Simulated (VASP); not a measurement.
# Fe (Im-3m) in VASP: single point with PBE

Aim: the single point of Fe with PBE.

Program: VASP 6.6.1. These are calculated values, not measurements. Logs are shortened: lines on timing, memory, paths and dates and some standing lists are left out, and cuts for length are marked.

**1. The cell of the first run**

Symmetry: Im-3m, No. 229, cubic system. The conventional cell has a = 2.878 Å, b = 2.878 Å, c = 2.878 Å, α = 90.00°, β = 90.00°, γ = 90.00°. Fe (site symmetry m-3m) has 14 Fe at 2.49 to 2.88 Å within 3.3 Å.

**2. Single point, PBE, non-collinear spin, typed start, spin-orbit coupling**

INCAR reads:

```
ALGO = Normal ; EDIFF = 1E-6
ENCUT = 520 ; GGA = PE
GGA_COMPAT = F ; ISIF = 2
ISMEAR = -1 ; LASPH = T
LCHARG = T ; LMAXMIX = 4
LORBIT = 11 ; LORBMOM = T
LREAL = F ; LSORBIT = T
LVHAR = T ; LWAVE = F
MAGMOM = 0 0 3 ; NBANDS = 19
NELM = 150 ; PREC = Accurate
SIGMA = 0.05
```

KPOINTS reads:

```
k-points
0
Gamma
  20 20 20
```

POSCAR reads:

```
Fe
1.0
   -1.4390000000      1.4390000000      1.4390000000
    1.4390000000     -1.4390000000      1.4390000000
    1.4390000000      1.4390000000     -1.4390000000
Fe
1
Direct
    0.0000000000      0.0000000000      0.0000000000
```

Potentials or basis: VASP PAW PBE potentials, release 64 (Fe).

Started as:

```console
cat potpaw_PBE.64/Fe/POTCAR > POTCAR
mpirun -np 1 vasp_ncl > vasp.out
```

OUTCAR:

```text
EDIFF = 1E-6
   ENCUT = 520
   GGA = PE
   ISIF = 2
   ISMEAR = -1
   LASPH = T
   LORBIT = 11
   LREAL = F
   LSORBIT = T
   NELM = 150
   PREC = Accurate

 ion  position               nearest neighbor table
   1  0.000  0.000  0.000-

  LATTYP: Found a body centered cubic cell.
 ALAT       =     2.8780000000

  Lattice vectors:

 A1 = (  -1.4390000000,   1.4390000000,   1.4390000000)
 A2 = (   1.4390000000,  -1.4390000000,   1.4390000000)
 A3 = (   1.4390000000,   1.4390000000,  -1.4390000000)

Analysis of symmetry for initial positions (statically):
=====================================================================
 Subroutine PRICEL returns:
 Original cell was already a primitive cell.

 Routine SETGRP: Setting up the symmetry group for a
 body centered cubic supercell.

 Subroutine GETGRP returns: Found 48 space group operations
 (whereof 48 operations were pure point group operations)
 out of a pool of 48 trial point group operations.

The static configuration has the point symmetry O_h .

Analysis of symmetry for dynamics (positions and initial velocities):
=====================================================================
 Subroutine PRICEL returns:
 Original cell was already a primitive cell.

 Routine SETGRP: Setting up the symmetry group for a
 body centered cubic supercell.

 Subroutine GETGRP returns: Found 48 space group operations
 (whereof 48 operations were pure point group operations)
 out of a pool of 48 trial point group operations.

The dynamic configuration has the point symmetry O_h .

Analysis of structural, dynamic, and magnetic symmetry:
=====================================================================
 Subroutine PRICEL returns:
 Original cell was already a primitive cell.

 Routine SETGRP: Setting up the symmetry group for a
 body centered cubic supercell.

 Subroutine GETGRP returns: Found  8 space group operations
 (whereof  8 operations were pure point group operations)
 out of a pool of 48 trial point group operations.

The overall configuration has the point symmetry C_4h.

 Subroutine INISYM returns: Found  8 space group operations
 (whereof  8 operations are pure point group operations),
 and found     1 'primitive' translations

----------------------------------------------------------------------------------------

                                     Primitive cell

  volume of cell :      11.9191

  direct lattice vectors                    reciprocal lattice vectors
    -1.439000000  1.439000000  1.439000000     0.000000000  0.347463516  0.347463516
     1.439000000 -1.439000000  1.439000000     0.347463516  0.000000000  0.347463516
     1.439000000  1.439000000 -1.439000000     0.347463516  0.347463516  0.000000000

  length of vectors
     2.492421112  2.492421112  2.492421112     0.491387617  0.491387617  0.491387617

  position of ions in fractional coordinates (direct lattice)
     0.000000000  0.000000000  0.000000000

  ion indices of the primitive-cell ions
   primitive index   ion index
                 1           1

----------------------------------------------------------------------------------------

 KPOINTS: k-points

Automatic generation of k-mesh.
 Grid dimensions read from file:
 generate k-points for:   20   20   20

 Generating k-lattice:

  Cartesian coordinates                     Fractional coordinates (reciprocal lattice)
     0.000000000  0.017373176  0.017373176     0.050000000  0.000000000  0.000000000
     0.017373176  0.000000000  0.017373176     0.000000000  0.050000000  0.000000000
     0.017373176  0.017373176  0.000000000     0.000000000  0.000000000  0.050000000

  Length of vectors
     0.024569381  0.024569381  0.024569381

  Shift w.r.t. Gamma in fractional coordinates (k-lattice)
     0.000000000  0.000000000  0.000000000

 Subroutine IBZKPT returns following result:
[... 39 lines left out ...]
 SYSTEM =  unknown system
   PREC   = accura    normal or accurate (medium, high low for compatibility)
   ISTART =      0    job   : 0-new  1-cont  2-samecut
   ICHARG =      2    charge: 1-file 2-atom 10-const
   ISPIN  =      1    spin polarized calculation?
   LNONCOLLINEAR =      T non collinear calculations
   LSORBIT =      T    spin-orbit coupling
   LASPH  =      T    aspherical Exc in radial PAW
   ENCUT  =  520.0 eV  38.22 Ry    6.18 a.u.   4.63  4.63  4.63*2*pi/ulx,y,z
   NELM   =    150;   NELMIN=  2; NELMDL= -5     # of ELM steps
   EDIFF  = 0.1E-05   stopping-criterion for ELM
   LREAL  =      F    real-space projection
   EDIFFG = 0.1E-04   stopping-criterion for IOM
   NSW    =      0    number of steps for IOM
   IBRION =     -1    ionic relax: 0-MD 1-quasi-New 2-CG
   NFREE  =      0    steps in history (QN), initial steepest desc. (CG)
   ISIF   =      2    stress and relaxation
   ISYM   =      2    0-nonsym 1-usesym 2-fastsym
   POTIM  = 0.5000    time-step for ionic-motion
   TEBEG  =    0.0;   TEEND  =   0.0 temperature during run
   PSTRESS=    0.0 pullay stress
   NELECT =       8.0000    total number of electrons
   NUPDOWN=      -1.0000    fix difference up-down
   EMIN   =  10.00;   EMAX   =-10.00  energy-range for DOS
   EFERMI =   0.00;   METHOD = LEGACY
   ISMEAR =    -1;   SIGMA  =   0.05  broadening in eV -4-tet -1-fermi 0-gaus
   EFERMI_NEDOS =   21; number of points for ismear=-14 and -15
   IALGO  =     38    algorithm
   IMIX   =      4    mixing-type and parameters
     AMIX     =   0.40;   BMIX     =  1.00
     AMIX_MAG =   1.60;   BMIX_MAG =  1.00
  volume/ion in A,a.u.               =      11.92        80.43
  Fermi-wavevector in a.u.,A,eV,Ry     =   1.433367  2.708671 27.953723  2.054541
  Thomas-Fermi vector in A             =   2.552893
   LORBIT       =     11    0 simple, 1 ext, 2 COOP (PROOUT), +10 PAW based schemes
   GGA     = PE    functional components
   LHFCALC =     F    Hartree Fock is set to
   AEXX    =    0.0000 exact exchange contribution
   IVDW    =     0    specifies the selected vdW correction
   LEPSILON=     F    determine dielectric tensor
   LRPA    =     F    only Hartree local field effects (RPA)
  energy-cutoff  :      520.00
  volume of cell :       11.92
 maximum number of plane-waves:       672
   NGX =  9   NGY =  9   NGZ =  9

 number of electron       7.9999996 magnetization      -0.0000000     -0.0000000      2.2669116

 number of electron       7.9999996 magnetization       0.0000000     -0.0000000      2.2683371

 number of electron       7.9999996 magnetization       0.0000000      0.0000000      2.2683371

 Free energy of the ion-electron system (eV)
  ---------------------------------------------------
  ext. energy  EPLUGINS =         0.00000000
  ---------------------------------------------------
  free energy    TOTEN  =        -8.23829437 eV

  energy without entropy =       -8.23020383  energy(sigma->0) =       -8.23424910

 E-fermi :   5.3126     XC(G=0): -12.8455

 val. band max:        5.3120416347   @ k =  -0.1500   0.4500  -0.4000
 cond. band min:       5.3137259709   @ k =  -0.2000   0.1500   0.4500
 fundamental gap:      0.0016843362
 Fermi energy:         5.3125984266

 k-point     1 :       0.0000    0.0000    0.0000
  band No.  band energies     occupation
      1      -2.7996      1.00000
      2      -2.6618      1.00000
      3       3.0845      1.00000
      4       3.1132      1.00000
      5       3.1429      1.00000
      6       4.2367      1.00000
[... 505 lines left out ...]
      6       4.1644      1.00000
[... 11 lines left out ...]
     18      30.0022      0.00000
     19      33.1978      0.00000

 [... further k-points ...]
[... 5 lines left out ...]
  --------------------------------------------------------------------------------------
  -------------------------------------------------------------------------------------
  Total       -0.6001449     -0.6001449     -0.6044277      0.0000010      0.0000000      0.0000000
  in kB      -80.6722842    -80.6722842    -81.2479829      0.0001279      0.0000000      0.0000000
  external PRESSURE =     -80.8641837 kB  Pullay stress =       0.0000000 kB

 VOLUME and BASIS-vectors are now :
 -----------------------------------------------------------------------------
  energy-cutoff  :      520.00
  volume of cell :       11.92
      direct lattice vectors                 reciprocal lattice vectors
    -1.439000000  1.439000000  1.439000000     0.000000000  0.347463516  0.347463516
     1.439000000 -1.439000000  1.439000000     0.347463516  0.000000000  0.347463516
     1.439000000  1.439000000 -1.439000000     0.347463516  0.347463516  0.000000000

 POSITION                                       TOTAL-FORCE (eV/Angst)
 -----------------------------------------------------------------------------------
      0.00000      0.00000      0.00000        -0.000000      0.000000      0.000000
 -----------------------------------------------------------------------------------
    total drift:                                0.000000     -0.000000      0.000000

  FREE ENERGIE OF THE ION-ELECTRON SYSTEM (eV)
  ---------------------------------------------------
  free  energy   TOTEN  =        -8.2382943680 eV

  energy  without entropy=       -8.2302038304  energy(sigma->0) =       -8.23424910

 orbital moment (x)

 # of ion     p       d       tot
 ----------------------------------------
  1        -0.000  -0.000  -0.000
 ----------------------------------------
           -0.000  -0.000  -0.000

 orbital moment (y)

 # of ion     p       d       tot
 ----------------------------------------
  1         0.000   0.000   0.000
 ----------------------------------------
            0.000   0.000   0.000

 orbital moment (z)

 # of ion     p       d       tot
 ----------------------------------------
  1         0.000   0.050   0.050
 ----------------------------------------
            0.000   0.050   0.050

 Spin-Orbit-Coupling matrix elements

 Ion:    1  E_soc:     -0.0122435
 l=   1
     0.0000000    -0.0003020    -0.0002862
    -0.0003020     0.0000000    -0.0003020
    -0.0002862    -0.0003020     0.0000000
 l=   2
     0.0000000    -0.0003877     0.0000000    -0.0003877    -0.0012002
    -0.0003877     0.0000000    -0.0010468    -0.0004583    -0.0003520
     0.0000000    -0.0010468     0.0000000    -0.0010468     0.0000000
    -0.0003877    -0.0004583    -0.0010468     0.0000000    -0.0003520
    -0.0012002    -0.0003520     0.0000000    -0.0003520     0.0000000
 l=   3
     0.0000000     0.0000000     0.0000000     0.0000000     0.0000000     0.0000000     0.0000000
     0.0000000     0.0000000     0.0000000     0.0000000     0.0000000     0.0000000     0.0000000
     0.0000000     0.0000000     0.0000000     0.0000000     0.0000000     0.0000000     0.0000000
     0.0000000     0.0000000     0.0000000     0.0000000     0.0000000     0.0000000     0.0000000
     0.0000000     0.0000000     0.0000000     0.0000000     0.0000000     0.0000000     0.0000000
     0.0000000     0.0000000     0.0000000     0.0000000     0.0000000     0.0000000     0.0000000
     0.0000000     0.0000000     0.0000000     0.0000000     0.0000000     0.0000000     0.0000000

 total charge

# of ion       s       p       d       tot
------------------------------------------
    1        0.467   0.499   6.207   7.173

 magnetization (x)

# of ion       s       p       d       tot
------------------------------------------
    1       -0.000   0.000   0.000   0.000

 magnetization (y)

# of ion       s       p       d       tot
------------------------------------------
    1        0.000  -0.000  -0.000  -0.000

 magnetization (z)

# of ion       s       p       d       tot
------------------------------------------
    1       -0.014  -0.056   2.345   2.276
```

Wall time 17 min (1 thread of AMD EPYC 9R14 (Zen 4), shared host); peak memory 0.41 GiB.

Results:

* Free energy: -8.2383 eV
* Pressure: -8.1 GPa
* Net moment: 2.27 μB per cell
* Valence electrons inside the program's atomic spheres: Fe 7.17

Moments on the atoms (μB; x, y, z):
```
Fe  0.00 0.00 2.28
```

Caveat: the cell stands under tension.
